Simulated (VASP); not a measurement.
## Ga3As3O: single point with PBE

Ga3As3O, a slab with vacuum:

```
Ga As O
1.0
     4.06296    0.00000    0.00000
     0.00000    5.74589    0.00000
     0.00000    0.00000   19.89244
Ga As O
3 3 1
Cartesian
  2.0315 2.8729 4.0000
  0.0000 0.3654 6.2586
  2.0315 2.8028 7.5515
  0.0000 1.4365 4.0000
  2.0315 4.6517 5.8594
  0.0000 1.6629 8.3924
  0.6772 4.5359 7.1962
```

| Item | Value |
| --- | --- |
| Program | VASP 6.6.1 |
| Task | single point |
| Functional | PBE |
| Potentials or basis | VASP PAW PBE potentials, release 64 (Ga_d, As, O) |
| Cutoff | 520 eV |
| k mesh | 7 × 5 × 1 |
| Occupations | gaussian, width 0.05 eV |
| Spin | collinear spin, ferromagnetic start |
| Starting moments | [0.0, 0.0, 0.0, 0.0, 0.0, 0.0, 2.0] μB |

```yaml
Largest_force: 1.742 eV/Å
Band_gap_on_the_k_mesh: 0.19 eV (least direct gap 0.29 eV)
Net_moment: 0.00 μB per cell
Valence_electrons_inside_the_program's_atomic_spheres: Ga 11.54, 11.65 (each value once); As 2.74, 2.77 (each value once); O 4.94
```

Forces in eV/Å, atoms in the order of the input:
```
Ga  -0.232 -0.298  0.846
Ga  -0.828  1.302  0.808
Ga  -0.119 -0.419  0.214
As   0.124  0.122 -0.928
As   0.528 -0.857 -1.071
As  -0.010  0.200  0.027
O    0.537 -0.050  0.105
```

Levels at points of the mesh, in eV from the valence-band top:
Spin up:
```tsv
k point	band 27	band 28	band 29	band 30	band 31	band 32	band 33	band 34
(0.00, 0.00, 0.00)	-1.06	-0.94	-0.62	-0.46	1.00	1.59	2.44	2.71
```
Spin down:
| k point | band 27 | band 28 | band 29 | band 30 | band 31 | band 32 | band 33 | band 34 |
| --- | --- | --- | --- | --- | --- | --- | --- | --- |
| (0.00, 0.00, 0.00) | -1.06 | -0.94 | -0.62 | -0.46 | 1.00 | 1.59 | 2.44 | 2.71 |

It took 5.9 min on 4 MPI ranks on Intel(R) Xeon(R) Platinum 8559C (Emerald Rapids) (shared host), peak memory 1 GiB a rank.
